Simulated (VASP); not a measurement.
# Ni (Fm-3m) in VASP: further runs

Runs on Ni. Level: LDA. Tasks: single point, relaxation of cell and atoms.

Program: VASP 6.6.1. These are calculated values, not measurements. Logs are shortened: lines on timing, memory, paths and dates and some standing lists are left out, and cuts for length are marked.

## (1) The cell of the first run

The structure is cubic, space group Fm-3m (No. 225). The conventional cell has a = 3.425 Å, b = 3.425 Å, c = 3.425 Å, α = 90.00°, β = 90.00°, γ = 90.00°. Ni (site symmetry m-3m) has 12 Ni at 2.42 Å within 3.2 Å.

## (2) Single point, LDA, collinear spin, ferromagnetic start

INCAR

```
SYSTEM = Ni
  ALGO = Normal
  EDIFF = 1E-6
  ENCUT = 600
  GGA = CA
  GGA_COMPAT = .FALSE.
  ISIF = 2
  ISMEAR = 0
  ISPIN = 2
  LASPH = .TRUE.
  LCHARG = .FALSE.
  LMAXMIX = 4
  LORBIT = 11
  LREAL = .FALSE.
  LWAVE = .FALSE.
  MAGMOM = 1.5
  NBANDS = 15
  NELM = 200
  PREC = Accurate
  SIGMA = 0.05
```

KPOINTS

```
k-points
0
G
  8 8 8
  0 0 0
```

POSCAR

```
Ni
1.0
    0.0000000000      1.7124124410      1.7124124410
    1.7124124410      0.0000000000      1.7124124410
    1.7124124410      1.7124124410      0.0000000000
Ni
1
Direct
    0.0000000000      0.0000000000      0.0000000000
```

Potentials or basis: VASP PAW LDA potentials, release 64 (Ni).

Launch:

```sh
$ cat potpaw_LDA.64/Ni/POTCAR > POTCAR
$ mpirun -np 1 vasp_std > vasp.out
```

OUTCAR:

```text
SYSTEM = Ni
   EDIFF = 1E-6
   ENCUT = 600
   GGA = CA
   ISIF = 2
   ISMEAR = 0
   ISPIN = 2
   LASPH = .TRUE.
   LORBIT = 11
   LREAL = .FALSE.
   NELM = 200
   PREC = Accurate

 ion  position               nearest neighbor table
   1  0.000  0.000  0.000-

  LATTYP: Found a face centered cubic cell.
 ALAT       =     3.4248248820

  Lattice vectors:

 A1 = (   0.0000000000,   1.7124124410,   1.7124124410)
 A2 = (   1.7124124410,   0.0000000000,   1.7124124410)
 A3 = (   1.7124124410,   1.7124124410,   0.0000000000)

Analysis of symmetry for initial positions (statically):
=====================================================================
 Subroutine PRICEL returns:
 Original cell was already a primitive cell.

 Routine SETGRP: Setting up the symmetry group for a
 face centered cubic supercell.

 Subroutine GETGRP returns: Found 48 space group operations
 (whereof 48 operations were pure point group operations)
 out of a pool of 48 trial point group operations.

The static configuration has the point symmetry O_h .

Analysis of symmetry for dynamics (positions and initial velocities):
=====================================================================
 Subroutine PRICEL returns:
 Original cell was already a primitive cell.

 Routine SETGRP: Setting up the symmetry group for a
 face centered cubic supercell.

 Subroutine GETGRP returns: Found 48 space group operations
 (whereof 48 operations were pure point group operations)
 out of a pool of 48 trial point group operations.

The dynamic configuration has the point symmetry O_h .

Analysis of structural, dynamic, and magnetic symmetry:
=====================================================================
 Subroutine PRICEL returns:
 Original cell was already a primitive cell.

 Routine SETGRP: Setting up the symmetry group for a
 face centered cubic supercell.

 Subroutine GETGRP returns: Found 48 space group operations
 (whereof 48 operations were pure point group operations)
 out of a pool of 48 trial point group operations.

The overall configuration has the point symmetry O_h .

 Subroutine INISYM returns: Found 48 space group operations
 (whereof 48 operations are pure point group operations),
 and found     1 'primitive' translations

----------------------------------------------------------------------------------------

                                     Primitive cell

  volume of cell :      10.0428

  direct lattice vectors                    reciprocal lattice vectors
     0.000000000  1.712412441  1.712412441    -0.291985732  0.291985732  0.291985732
     1.712412441  0.000000000  1.712412441     0.291985732 -0.291985732  0.291985732
     1.712412441  1.712412441  0.000000000     0.291985732  0.291985732 -0.291985732

  length of vectors
     2.421716898  2.421716898  2.421716898     0.505734123  0.505734123  0.505734123

  position of ions in fractional coordinates (direct lattice)
     0.000000000  0.000000000  0.000000000

  ion indices of the primitive-cell ions
   primitive index   ion index
                 1           1

----------------------------------------------------------------------------------------

 KPOINTS: k-points

Automatic generation of k-mesh.
 Grid dimensions read from file:
 generate k-points for:    8    8    8

 Generating k-lattice:

  Cartesian coordinates                     Fractional coordinates (reciprocal lattice)
    -0.036498216  0.036498216  0.036498216     0.125000000  0.000000000  0.000000000
     0.036498216 -0.036498216  0.036498216     0.000000000  0.125000000  0.000000000
     0.036498216  0.036498216 -0.036498216     0.000000000  0.000000000  0.125000000

  Length of vectors
     0.063216765  0.063216765  0.063216765

  Shift w.r.t. Gamma in fractional coordinates (k-lattice)
     0.000000000  0.000000000  0.000000000

 Subroutine IBZKPT returns following result:
 ===========================================

 Found     29 irreducible k-points:

 Following reciprocal coordinates:
            Coordinates               Weight
  0.000000  0.000000  0.000000      1.000000
  0.125000  0.000000  0.000000      8.000000
  0.250000  0.000000  0.000000      8.000000
  0.375000  0.000000  0.000000      8.000000
  0.500000  0.000000  0.000000      4.000000
  0.125000  0.125000  0.000000      6.000000
[... 16 lines left out ...]
  0.500000  0.250000  0.125000     48.000000
 -0.375000  0.250000  0.125000     24.000000
 [... further k-points ...]
   k-points           NKPTS =     29   k-points in BZ     NKDIM =     29   number of bands    NBANDS=     15
   number of dos      NEDOS =    301   number of ions     NIONS =      1
   total plane-waves  NPLWV =   8000
   dimension x,y,z NGX =    20 NGY =   20 NGZ =   20
   dimension x,y,z NGXF=    40 NGYF=   40 NGZF=   40
   ions per type =               1
   NGX,Y,Z   is equivalent  to a cutoff of  13.73, 13.73, 13.73 a.u.
   NGXF,Y,Z  is equivalent  to a cutoff of  27.46, 27.46, 27.46 a.u.
 SYSTEM =  Ni
   PREC   = accura    normal or accurate (medium, high low for compatibility)
   ISTART =      0    job   : 0-new  1-cont  2-samecut
   ICHARG =      2    charge: 1-file 2-atom 10-const
   ISPIN  =      2    spin polarized calculation?
   LNONCOLLINEAR =      F non collinear calculations
   LSORBIT =      F    spin-orbit coupling
   LASPH  =      T    aspherical Exc in radial PAW
   ENCUT  =  600.0 eV  44.10 Ry    6.64 a.u.   4.84  4.84  4.84*2*pi/ulx,y,z
   NELM   =    200;   NELMIN=  2; NELMDL= -5     # of ELM steps
   EDIFF  = 0.1E-05   stopping-criterion for ELM
   LREAL  =      F    real-space projection
   EDIFFG = 0.1E-04   stopping-criterion for IOM
   NSW    =      0    number of steps for IOM
   IBRION =     -1    ionic relax: 0-MD 1-quasi-New 2-CG
   NFREE  =      0    steps in history (QN), initial steepest desc. (CG)
   ISIF   =      2    stress and relaxation
   ISYM   =      2    0-nonsym 1-usesym 2-fastsym
   POTIM  = 0.5000    time-step for ionic-motion
   TEBEG  =    0.0;   TEEND  =   0.0 temperature during run
   PSTRESS=    0.0 pullay stress
   NELECT =      10.0000    total number of electrons
   NUPDOWN=      -1.0000    fix difference up-down
   EMIN   =  10.00;   EMAX   =-10.00  energy-range for DOS
   EFERMI =   0.00;   METHOD = LEGACY
   ISMEAR =     0;   SIGMA  =   0.05  broadening in eV -4-tet -1-fermi 0-gaus
   EFERMI_NEDOS =   21; number of points for ismear=-14 and -15
   IALGO  =     38    algorithm
   IMIX   =      4    mixing-type and parameters
     AMIX     =   0.40;   BMIX     =  1.00
     AMIX_MAG =   1.60;   BMIX_MAG =  1.00
  volume/ion in A,a.u.               =      10.04        67.77
  Fermi-wavevector in a.u.,A,eV,Ry     =   1.634769  3.089266 36.361168  2.672470
  Thomas-Fermi vector in A             =   2.726353
   LORBIT       =     11    0 simple, 1 ext, 2 COOP (PROOUT), +10 PAW based schemes
   GGA     = CA    functional components
   LHFCALC =     F    Hartree Fock is set to
   AEXX    =    0.0000 exact exchange contribution
   IVDW    =     0    specifies the selected vdW correction
   LEPSILON=     F    determine dielectric tensor
   LRPA    =     F    only Hartree local field effects (RPA)
 spin polarized calculation
 Gauss-broadening in eV      SIGMA  =   0.05
  energy-cutoff  :      600.00
  volume of cell :       10.04
 maximum number of plane-waves:       344
   NGX =  9   NGY =  9   NGZ =  9

 number of electron      10.0000000 magnetization       1.5000000

 number of electron       9.9999993 magnetization       0.6991789

 Free energy of the ion-electron system (eV)
  ---------------------------------------------------
  ext. energy  EPLUGINS =         0.00000000
  ---------------------------------------------------
  free energy    TOTEN  =        -6.57442024 eV

  energy without entropy =       -6.57230389  energy(sigma->0) =       -6.57336206

 E-fermi :  10.1944     XC(G=0): -14.0961

 val. band max:       10.1759357616   @ k =  -0.2500   0.3750   0.1250
 cond. band min:      10.2045232844   @ k =   0.3750   0.3750   0.0000
 fundamental gap:      0.0285875229
 Fermi energy:        10.1944186365

 spin component 1

 k-point     1 :       0.0000    0.0000    0.0000
  band No.  band energies     occupation
      1       0.6477      1.00000
      2       7.5929      1.00000
      3       7.5929      1.00000
      4       7.5929      1.00000
      5       8.8677      1.00000
      6       8.8677      1.00000
      7      34.6550      0.00000
      8      39.0435      0.00000
      9      39.0435      0.00000
     10      39.0435      0.00000
     11      42.2953      0.00000
     12      42.2953      0.00000
     13      42.2953      0.00000
     14      45.2815      0.00000
     15      52.1986      0.00000
[... 397 lines left out ...]
 k-point    24 :      -0.3750    0.2500    0.1250
  band No.  band energies     occupation
      1       5.8754      1.00000
      2       6.7634      1.00000
      3       7.4866      1.00000
      4       8.2746      1.00000
      5       9.5621      1.00000
      6      13.8046      0.00000
      7      16.8665      0.00000
      8      27.0134      0.00000
      9      28.1020      0.00000
     10      37.1027      0.00000
     11      41.5475      0.00000
     12      49.0539      0.00000
     13      51.9009      0.00000
     14      52.4736      0.00000
     15      53.6256      0.00000

 [... further k-points ...]

 spin component 2

 k-point     1 :       0.0000    0.0000    0.0000
  band No.  band energies     occupation
      1       0.7271      1.00000
      2       8.2820      1.00000
      3       8.2820      1.00000
      4       8.2820      1.00000
      5       9.5325      1.00000
      6       9.5325      1.00000
      7      34.6734      0.00000
      8      39.1269      0.00000
      9      39.1269      0.00000
     10      39.1269      0.00000
     11      42.5110      0.00000
     12      42.5110      0.00000
     13      42.5110      0.00000
     14      45.2861      0.00000
     15      52.4331      0.00000
[... 397 lines left out ...]
 k-point    24 :      -0.3750    0.2500    0.1250
  band No.  band energies     occupation
      1       6.3671      1.00000
      2       7.2470      1.00000
      3       8.0515      1.00000
      4       8.9223      1.00000
      5      10.3117      0.00045
      6      14.1519      0.00000
      7      17.2482      0.00000
      8      27.2047      0.00000
      9      28.2909      0.00000
     10      37.2073      0.00000
     11      41.7089      0.00000
     12      49.1468      0.00000
     13      52.0510      0.00000
     14      52.8249      0.00000
     15      54.1622      0.00000

 [... further k-points ...]
[... 5 lines left out ...]
  --------------------------------------------------------------------------------------
  -------------------------------------------------------------------------------------
  Total        0.0046152      0.0046152      0.0046152      0.0000000      0.0000000      0.0000000
  in kB        0.7362825      0.7362825      0.7362825      0.0000000      0.0000000      0.0000000
  external PRESSURE =       0.7362825 kB  Pullay stress =       0.0000000 kB

 VOLUME and BASIS-vectors are now :
 -----------------------------------------------------------------------------
  energy-cutoff  :      600.00
  volume of cell :       10.04
      direct lattice vectors                 reciprocal lattice vectors
     0.000000000  1.712412441  1.712412441    -0.291985732  0.291985732  0.291985732
     1.712412441  0.000000000  1.712412441     0.291985732 -0.291985732  0.291985732
     1.712412441  1.712412441  0.000000000     0.291985732  0.291985732 -0.291985732

 POSITION                                       TOTAL-FORCE (eV/Angst)
 -----------------------------------------------------------------------------------
      0.00000      0.00000      0.00000         0.000000      0.000000      0.000000
 -----------------------------------------------------------------------------------
    total drift:                                0.000000     -0.000000      0.000000

  FREE ENERGIE OF THE ION-ELECTRON SYSTEM (eV)
  ---------------------------------------------------
  free  energy   TOTEN  =        -6.5744202357 eV

  energy  without entropy=       -6.5723038862  energy(sigma->0) =       -6.57336206

 total charge

# of ion       s       p       d       tot
------------------------------------------
    1        0.536   0.577   8.358   9.471

 magnetization (x)

# of ion       s       p       d       tot
------------------------------------------
    1        0.000  -0.011   0.707   0.696
```

Wall time 9.6 s (1 thread of Intel Xeon (Emerald Rapids), shared host); peak memory 0.12 GiB.

Results:

```
Free energy                                           : -6.5744 eV
Pressure                                              : 0.1 GPa
Net moment                                            : 0.70 μB per cell
Site moments                                          : Ni +0.70 μB
Valence electrons inside the program's atomic spheres : Ni 9.47
```

Levels at points of the mesh, in eV from the Fermi level:
Spin up:
```csv
k point,band 3,band 4,band 5,band 6,band 7,band 8
"(0.00, 0.00, 0.00)",-2.60,-2.60,-1.33,-1.33,24.46,28.85
"(0.50, 0.00, 0.00)",-2.62,-0.54,-0.54,-0.40,6.29,22.94
"(0.50, 0.50, 0.00)",-0.52,-0.36,-0.36,2.51,10.00,15.53
```
Spin down:
```tsv
k point	band 1	band 2	band 3	band 4	band 5	band 6	band 7	band 8	band 9	band 10
(0.00, 0.00, 0.00)	-9.47	-1.91	-1.91	-1.91	-0.66	-0.66	24.48	28.93	28.93	28.93
(0.50, 0.00, 0.00)	-4.83	-1.98	-1.98	-0.33	0.21	0.21	6.74	22.95	26.14	26.14
(0.50, 0.50, 0.00)	-4.72	-4.03	0.17	0.43	0.43	2.60	10.34	15.65	15.65	21.14
```

Caveat: the k points lie up to 0.40 Å⁻¹ apart.

[end of part 1 of 2]
